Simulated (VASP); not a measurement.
# Sc2W (P6/mmm) in VASP: further runs, part 2 of 2

VASP 6.6.1.

## 4. Relaxation of cell and atoms, PBE

This run uses another cell than the first one, of 21.33 Å³/atom.

The input, INCAR:

```
SYSTEM = Sc2W
PREC = Accurate
ENCUT = 600
EDIFF = 1E-6
ISMEAR = 0
SIGMA = 0.1
LREAL = .False.
LASPH = .True.
NELM = 100
ALGO = Fast
ISIF = 3
LWAVE = .False.
LCHARG = .False.
GGA = PE
IBRION = 2
NSW = 90
EDIFFG = -0.04
```

The input, KPOINTS:

```
regular mesh
0
Gamma
  6 6 4
  0 0 0
```

The input, POSCAR:

```
Sc2W
1.0
    4.9400422000      0.0000000000      0.0000000000
   -2.4700211000      4.2782020500      0.0000000000
    0.0000000000      0.0000000000      6.0564917400
Sc W
4 2
Direct
    0.0000000000      0.0000000000      0.7500000000
    0.0000000000      0.0000000000      0.2500000000
    0.3333333300      0.6666666700      0.0000000000
    0.6666666700      0.3333333300      0.0000000000
    0.3333333300      0.6666666700      0.5000000000
    0.6666666700      0.3333333300      0.5000000000
```

Potentials or basis: VASP PAW PBE potentials, release 64 (Sc_sv, W_sv).

Started as:

```
cat potpaw_PBE.64/Sc_sv/POTCAR potpaw_PBE.64/W_sv/POTCAR > POTCAR
mpirun -np 1 vasp_std > vasp.out
```

OUTCAR:

```text
SYSTEM = Sc2W
   PREC = Accurate
   ENCUT = 600
   EDIFF = 1E-6
   ISMEAR = 0
   LREAL = .False.
   LASPH = .True.
   NELM = 100
   ISIF = 3
   GGA = PE
   IBRION = 2
   NSW = 90
   EDIFFG = -0.04

 ion  position               nearest neighbor table
   1  0.000  0.000  0.750-   2 3.03   2 3.03   4 3.23   5 3.23   6 3.23   3 3.23   4 3.23   6 3.23
                             3 3.23   5 3.23   4 3.23   6 3.23   3 3.23   5 3.23
   2  0.000  0.000  0.250-   1 3.03   1 3.03   4 3.23   5 3.23   6 3.23   3 3.23   4 3.23   6 3.23
                             3 3.23   5 3.23   4 3.23   6 3.23   3 3.23   5 3.23
   3  0.333  0.667  0.000-   4 2.85   4 2.85   4 2.85   5 3.03   5 3.03   1 3.23   2 3.23   2 3.23
                             1 3.23   2 3.23   1 3.23
   4  0.667  0.333  0.000-   3 2.85   3 2.85   3 2.85   6 3.03   6 3.03   1 3.23   2 3.23   1 3.23
                             2 3.23   1 3.23   2 3.23
   5  0.333  0.667  0.500-   6 2.85   6 2.85   6 2.85   3 3.03   3 3.03   1 3.23   2 3.23   2 3.23
                             1 3.23   2 3.23   1 3.23
   6  0.667  0.333  0.500-   5 2.85   5 2.85   5 2.85   4 3.03   4 3.03   1 3.23   2 3.23   1 3.23
                             2 3.23   1 3.23   2 3.23

  LATTYP: Found a hexagonal cell.
 ALAT       =     4.9400422000
 C/A-ratio  =     1.2260000006

  Lattice vectors:

 A1 = (   4.9400422000,   0.0000000000,   0.0000000000)
 A2 = (  -2.4700211000,   4.2782020500,   0.0000000000)
 A3 = (   0.0000000000,   0.0000000000,   6.0564917400)

Analysis of symmetry for initial positions (statically):
=====================================================================
 Subroutine PRICEL returns:
 Original cell was already a primitive cell.

 Routine SETGRP: Setting up the symmetry group for a
 hexagonal supercell.

 Subroutine GETGRP returns: Found 24 space group operations
 (whereof 24 operations were pure point group operations)
 out of a pool of 24 trial point group operations.

The static configuration has the point symmetry D_6h.

Analysis of symmetry for dynamics (positions and initial velocities):
=====================================================================
 Subroutine PRICEL returns:
[... 126 lines left out ...]
   EMIN   =  10.00;   EMAX   =-10.00  energy-range for DOS
   EFERMI =   0.00;   METHOD = LEGACY
   ISMEAR =     0;   SIGMA  =   0.10  broadening in eV -4-tet -1-fermi 0-gaus
   EFERMI_NEDOS =   21; number of points for ismear=-14 and -15
   IALGO  =     68    algorithm
   IMIX   =      4    mixing-type and parameters
     AMIX     =   0.40;   BMIX     =  1.00
     AMIX_MAG =   1.60;   BMIX_MAG =  1.00
  volume/ion in A,a.u.               =      21.33       143.97
  Fermi-wavevector in a.u.,A,eV,Ry     =   1.351392  2.553760 24.847776  1.826260
  Thomas-Fermi vector in A             =   2.478817
   LORBIT       =      0    0 simple, 1 ext, 2 COOP (PROOUT), +10 PAW based schemes
   GGA     = PE    functional components
   LHFCALC =     F    Hartree Fock is set to
   AEXX    =    0.0000 exact exchange contribution
   IVDW    =     0    specifies the selected vdW correction
   LEPSILON=     F    determine dielectric tensor
   LRPA    =     F    only Hartree local field effects (RPA)
 conjugate gradient relaxation of ions
 non-spin polarized calculation
 RMM-DIIS sequential band-by-band and
 Gauss-broadening in eV      SIGMA  =   0.10
  energy-cutoff  :      600.00
  volume of cell :      128.00
 maximum number of plane-waves:      4302
 NGX is ok and might be reduce to    40

--------------------------------------- Ionic step        1  -------------------------------------------

 number of electron      72.0000005 magnetization

 Free energy of the ion-electron system (eV)
  ---------------------------------------------------
  ext. energy  EPLUGINS =         0.00000000
  ---------------------------------------------------
  free energy    TOTEN  =       -48.91039333 eV

  energy without entropy =      -48.87911582  energy(sigma->0) =      -48.89475458

------------------------ aborting loop because EDIFF is reached ----------------------------------------

  FORCE on cell =-STRESS in cart. coord.  units (eV):
  Direction    XX          YY          ZZ          XY          YZ          ZX
  --------------------------------------------------------------------------------------
  -------------------------------------------------------------------------------------
  Total       -6.1396251     -6.1396252     -2.0275228      0.0000000     -0.0000000      0.0000000
  in kB      -76.8492012    -76.8492015    -25.3783424      0.0000000     -0.0000000      0.0000000
  external PRESSURE =     -59.6922484 kB  Pullay stress =       0.0000000 kB
[... 227 lines left out ...]
--------------------------------------- Ionic step        7  -------------------------------------------

 number of electron      72.0000002 magnetization

 Free energy of the ion-electron system (eV)
  ---------------------------------------------------
  ext. energy  EPLUGINS =         0.00000000
  ---------------------------------------------------
  free energy    TOTEN  =       -49.18295882 eV

  energy without entropy =      -49.15885009  energy(sigma->0) =      -49.17090445

 E-fermi :   5.9401     XC(G=0): -11.2289

 val. band max:        5.9167687580   @ k =   0.5000   0.0000   0.2500
 cond. band min:       5.9781310288   @ k =   0.3333   0.1667   0.0000
 fundamental gap:      0.0613622708
 Fermi energy:         5.9401450252

 k-point     1 :       0.0000    0.0000    0.0000
  band No.  band energies     occupation
      1     -67.7783      2.00000
      2     -67.7027      2.00000
      3     -43.2087      2.00000
      4     -43.1448      2.00000
      5     -43.0037      2.00000
      6     -42.8147      2.00000
[... 988 lines left out ...]
  FREE ENERGIE OF THE ION-ELECTRON SYSTEM (eV)
  ---------------------------------------------------
  free  energy   TOTEN  =       -49.1829588206 eV

  energy  without entropy=      -49.1588500880  energy(sigma->0) =      -49.17090445

 reached required accuracy - stopping structural energy minimisation
```

Run time: 29 min. Hardware: 1 thread of AMD EPYC 9755, shared host; peak memory 0.32 GiB.

What came out:

```
Free energy                           : -49.1830 eV
Relaxed volume                        : 20.14 Å³/atom
Relaxed cell                          : a = 4.797 Å, b = 4.797 Å, c = 6.065 Å, α = 90.00°, β = 90.00°, γ = 120.00°
Space group after relaxing (to 0.1 Å) : P6/mmm (No. 191)
Energy gained by relaxing             : 45.4 meV/atom
Ionic steps                           : 7
Pressure after relaxing               : -0.1 GPa
Largest force after relaxing          : 0.021 eV/Å
Band gap on the k mesh                : zero (bands 36 and 37 overlap by 0.43 eV)
```

Forces on the atoms (eV/Å):
```
Sc   0.000  0.000 -0.021
Sc   0.000  0.000  0.021
Sc   0.000  0.000  0.000
Sc   0.000  0.000  0.000
W    0.000  0.000  0.000
W    0.000  0.000  0.000
```

Step by step:
```tsv
step	energy change (eV)	largest force (eV/Å)	pressure (GPa)	volume (Å³)
1	0.0000	1.0712	-5.97	128.00
2	-0.1198	0.1923	7.02	113.79
3	-0.2363	0.6011	0.97	119.33
4	-0.2684	0.2142	0.23	120.41
5	-0.2707	0.0890	0.00	120.78
6	-0.2707	0.0785	-0.01	120.81
7	-0.2726	0.0215	-0.05	120.84
```

Final structure:
```yaml
crystal:
  lattice:
    - [4.79675, 0.00000, 0.00000]
    - [-2.39837, 4.15411, 0.00000]
    - [0.00000, 0.00000, 6.06458]
  atoms:
    - { symbol: Sc, position: [0.00000, 0.00000, 0.73726] }
    - { symbol: Sc, position: [0.00000, 0.00000, 0.26274] }
    - { symbol: Sc, position: [0.33333, 0.66667, 0.00000] }
    - { symbol: Sc, position: [0.66667, 0.33333, 0.00000] }
    - { symbol: W, position: [0.33333, 0.66667, 0.50000] }
    - { symbol: W, position: [0.66667, 0.33333, 0.50000] }
```

Caveat: spin-orbit coupling is left out, which moves the levels of the heavy elements.

## 5. Single point, PBE

The input, INCAR:

```
SYSTEM = Sc2W
  ALGO = Fast
  EDIFF = 1E-6
  ENCUT = 520
  GGA = PE
  ISIF = 2
  ISMEAR = 0
  LASPH = .TRUE.
  LCHARG = .FALSE.
  LREAL = .FALSE.
  LWAVE = .FALSE.
  NBANDS = 45
  NELM = 60
  PREC = Accurate
  SIGMA = 0.1
```

The input, KPOINTS:

```
k-points
0
G
  12 12 6
  0 0 0
```

The input, POSCAR:

```
Sc2W
1.0
    4.7921131718      0.0000000000      0.0000000000
   -2.3960565859      4.1500917446      0.0000000000
    0.0000000000      0.0000000000      6.0630286077
Sc W
4 2
Direct
    0.0000000000      0.0000000000      0.7373618493
    0.0000000000      0.0000000000      0.2626381507
    0.3333333333      0.6666666667      0.0000000000
    0.6666666667      0.3333333333      0.0000000000
    0.3333333333      0.6666666667      0.5000000000
    0.6666666667      0.3333333333      0.5000000000
```

Potentials or basis: VASP PAW PBE potentials, release 64 (Sc_sv, W_sv).

Started as:

```
cat potpaw_PBE.64/Sc_sv/POTCAR potpaw_PBE.64/W_sv/POTCAR > POTCAR
mpirun -np 1 vasp_std > vasp.out
```

OUTCAR:

```text
SYSTEM = Sc2W
   EDIFF = 1E-6
   ENCUT = 520
   GGA = PE
   ISIF = 2
   ISMEAR = 0
   LASPH = .TRUE.
   LREAL = .FALSE.
   NELM = 60
   PREC = Accurate

 ion  position               nearest neighbor table
   1  0.000  0.000  0.737-   2 2.88   5 3.12   6 3.12   6 3.12   5 3.12   6 3.12   5 3.12   2 3.18
                             3 3.19   4 3.19   3 3.19   4 3.19   4 3.19   3 3.19
   2  0.000  0.000  0.263-   1 2.88   5 3.12   6 3.12   6 3.12   5 3.12   6 3.12   5 3.12   1 3.18
                             4 3.19   3 3.19   3 3.19   4 3.19   4 3.19   3 3.19
   3  0.333  0.667  0.000-   4 2.77   4 2.77   4 2.77   5 3.03   5 3.03   1 3.19   2 3.19   2 3.19
                             1 3.19   2 3.19   1 3.19
   4  0.667  0.333  0.000-   3 2.77   3 2.77   3 2.77   6 3.03   6 3.03   1 3.19   2 3.19   1 3.19
                             2 3.19   1 3.19   2 3.19
   5  0.333  0.667  0.500-   6 2.77   6 2.77   6 2.77   3 3.03   3 3.03   1 3.12   2 3.12   2 3.12
                             1 3.12   2 3.12   1 3.12
   6  0.667  0.333  0.500-   5 2.77   5 2.77   5 2.77   4 3.03   4 3.03   1 3.12   2 3.12   1 3.12
                             2 3.12   1 3.12   2 3.12

  LATTYP: Found a hexagonal cell.
 ALAT       =     4.7921131718
 C/A-ratio  =     1.2652098125

  Lattice vectors:

 A1 = (   4.7921131718,   0.0000000000,   0.0000000000)
[... 187 lines left out ...]
 E-fermi :   5.9663     XC(G=0): -11.2391

 val. band max:        5.9640857701   @ k =   0.2500   0.1667   0.0000
 cond. band min:       5.9679075203   @ k =   0.3333   0.2500   0.5000
 fundamental gap:      0.0038217502
 Fermi energy:         5.9663493705

 k-point     1 :       0.0000    0.0000    0.0000
  band No.  band energies     occupation
      1     -67.7665      2.00000
      2     -67.6900      2.00000
      3     -43.1820      2.00000
      4     -43.1182      2.00000
      5     -42.9731      2.00000
      6     -42.7820      2.00000
[... 1141 lines left out ...]
     44       7.6692      0.00000
     45       8.0918      0.00000

 [... further k-points ...]
[... 5 lines left out ...]
  --------------------------------------------------------------------------------------
  -------------------------------------------------------------------------------------
  Total        0.1166800      0.1166800      0.0837961      0.0000000      0.0000000     -0.0000000
  in kB        1.5503605      1.5503605      1.1134225      0.0000000      0.0000000     -0.0000000
  external PRESSURE =       1.4047145 kB  Pullay stress =       0.0000000 kB

 VOLUME and BASIS-vectors are now :
 -----------------------------------------------------------------------------
  energy-cutoff  :      520.00
  volume of cell :      120.58
      direct lattice vectors                 reciprocal lattice vectors
     4.792113172  0.000000000  0.000000000     0.208676207  0.120479264  0.000000000
    -2.396056586  4.150091745  0.000000000     0.000000000  0.240958529  0.000000000
     0.000000000  0.000000000  6.063028608     0.000000000  0.000000000  0.164934073

 POSITION                                       TOTAL-FORCE (eV/Angst)
 -----------------------------------------------------------------------------------
      0.00000      0.00000      4.47065         0.000000     -0.000000     -0.000397
      0.00000      0.00000      1.59238         0.000000      0.000000      0.000397
     -0.00000      2.76673      0.00000        -0.000000      0.000000     -0.000000
      2.39606      1.38336      0.00000         0.000000      0.000000      0.000000
     -0.00000      2.76673      3.03151         0.000000      0.000000      0.000000
      2.39606      1.38336      3.03151        -0.000000      0.000000     -0.000000
 -----------------------------------------------------------------------------------
    total drift:                                0.000000      0.000000      0.000000

  FREE ENERGIE OF THE ION-ELECTRON SYSTEM (eV)
  ---------------------------------------------------
  free  energy   TOTEN  =       -49.1705808134 eV

  energy  without entropy=      -49.1421250734  energy(sigma->0) =      -49.15635294
```

OSZICAR:

```text
N       E                     dE             d eps       ncg     rms          rms(c)
DAV:   1     0.140175128358E+04    0.14018E+04   -0.35598E+04  7000   0.180E+03
DAV:   2     0.756108289867E+02   -0.13261E+04   -0.13108E+04  8816   0.782E+02
DAV:   3    -0.428238163889E+02   -0.11843E+03   -0.11381E+03 11184   0.276E+02
[... 18 lines left out ...]
RMM:  22    -0.491705752083E+02   -0.34429E-05   -0.32483E-05  6244   0.848E-03    0.697E-04
RMM:  23    -0.491705779054E+02   -0.26971E-05   -0.27813E-05  5983   0.664E-03    0.750E-04
RMM:  24    -0.491705791194E+02   -0.12140E-05   -0.12206E-05  5581   0.544E-03    0.882E-04
RMM:  25    -0.491705802104E+02   -0.10910E-05   -0.11123E-05  5303   0.457E-03    0.994E-04
RMM:  26    -0.491705808134E+02   -0.60304E-06   -0.51427E-06  5156   0.399E-03
   1 F= -.49170581E+02 E0= -.49156353E+02  d E =-.284557E-01
```

Wall time 22 min (1 thread of AMD EPYC 9755, shared host); peak memory 0.43 GiB.

What came out:

```yaml
Free_energy: -49.1706 eV
Pressure: 0.1 GPa
Band_gap_on_the_k_mesh: zero (bands 36 and 37 overlap by 0.44 eV)
```

Caveat: spin-orbit coupling is left out, which moves the levels of the heavy elements.

## 6. Overview

| task | cell | k mesh | cutoff (eV) | gap on the mesh (eV) | pressure (GPa) | largest force (eV/Å) |
| --- | --- | --- | --- | --- | --- | --- |
| single point | a = 4.799, b = 4.799, c = 6.048 Å, angles 90.0, 90.0, 120.0°, 6 atoms, atomic positions A | 6 × 6 × 4 | 520 | none | 0.0 | - |
| single point | a = 4.940, b = 4.940, c = 6.056 Å, angles 90.0, 90.0, 120.0°, 6 atoms, atomic positions B | 6 × 6 × 4 | 520 | none | -6.0 | 1.07 |
| relaxation of cell and atoms | relaxed from a = 4.940, b = 4.940, c = 6.056 Å, angles 90.0, 90.0, 120.0°, 6 atoms, atomic positions B | 6 × 6 × 4 | 600 | none | -0.1 | 0.02 |
| single point | a = 4.792, b = 4.792, c = 6.063 Å, angles 90.0, 90.0, 120.0°, 6 atoms, atomic positions C | 12 × 12 × 6 | 520 | none | 0.1 | - |

Alike in all rows: level PBE; potentials or basis VASP PAW PBE potentials, release 64 (Sc_sv, W_sv); no spin polarisation; smearing gaussian 0.1 eV.

Caveats: spin-orbit coupling is left out, which moves the levels of the heavy elements; the stress differs along the axes, from -8 to -3 GPa (at least some runs); forces of over 1 eV/Å act on the atoms, so gaps and moduli don't describe the material at rest (at least some runs).

Total energies depend on the potentials used, so only differences within one code and one set of settings carry meaning.

The gap in the log of VASP goes by the Fermi energy; the results here count the filled bands.